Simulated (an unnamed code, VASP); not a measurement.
**One calculation of PbO2, two programs**

INCAR

```
  PREC = Accurate
  ENCUT = 520
  EDIFF = 1E-6
  ISMEAR = -1
  SIGMA = 0.02
  LREAL = False
  LASPH = True
  NELM = 80
  ALGO = Normal
  ISIF = 2
  LWAVE = False
  LCHARG = False
  GGA = PE
  NBANDS = 35
```

The input KPOINTS:

```
Automatic mesh
0
Gamma
  4 4 6
```

File POSCAR:

```
PbO2
1.0
    5.1821203717      0.0000000000      0.0000000000
    0.0000000000      5.1821203717      0.0000000000
    0.0000000000      0.0000000000      3.5083770675
Pb O
2 4
Direct
    0.0000000000      0.0000000000      0.0000000000
    0.5000000000      0.5000000000      0.5000000000
    0.3079664343      0.3079664343      0.0000000000
    0.1920335657      0.8079664343      0.5000000000
    0.8079664343      0.1920335657      0.5000000000
    0.6920335657      0.6920335657      0.0000000000
```

Input for the unnamed code:

```yaml
crystal:
  lattice:
    - [5.1821203717, 0.0, 0.0]
    - [0.0, 5.1821203717, 0.0]
    - [0.0, 0.0, 3.5083770675]
  atoms:
    - { symbol: Pb, position: [0.0, 0.0, 0.0] }
    - { symbol: Pb, position: [0.5, 0.5, 0.5] }
    - { symbol: O, position: [0.3079664343, 0.3079664343, 0.0] }
    - { symbol: O, position: [0.1920335657, 0.8079664343, 0.5] }
    - { symbol: O, position: [0.8079664343, 0.1920335657, 0.5] }
    - { symbol: O, position: [0.6920335657, 0.6920335657, 0.0] }
kpoints:
  mp_grid: { grid: [4, 4, 6] }
hamiltonian:
  xc: pbe
scf:
  occupations: { method: fermi_dirac, width: 0.02 }
  n_extra_bands: 5
output:
  forces: true
  stress: true
  eigenvalues: true
```

Alike in both runs: task single point; functional PBE; k mesh 4 × 4 × 6; occupations fermi-dirac, width 0.02 eV; no spin polarisation.

```csv
,VASP,unnamed code
version,VASP 6.6.1,unnamed code
potentials or method,"VASP PAW PBE potentials, release 64 (Pb_d, O)","plane waves, PAW"
plane-wave cutoff (eV),520,420
valence electrons in the cell,52,52
```

```csv
,VASP,unnamed code,unnamed code less VASP
pressure (GPa),-6.1,-6.2,-0.13
"traceless stress, the component that is largest in VASP (GPa)",-1.35,-1.46,-0.114
rms of the force components (eV/Å),0.062,0.067,+0.0049
```

Atom by atom the forces differ by 0.005 eV/Å (rms over components).

Spin-orbit coupling is off throughout.

Time and hardware:

- unnamed code: 3.5 s of wall time on 2 threads of an Arm Neoverse N1, started by `dft run input.yaml --threads 2 --pin off --max-ram 3686MiB --backend cpu --events-out ev --progress --plain --runs-dir out`.

Each run was timed once on a host shared with other jobs, which can slow it. A run may also have computed things that aren't shown. The unnamed code was a development build.
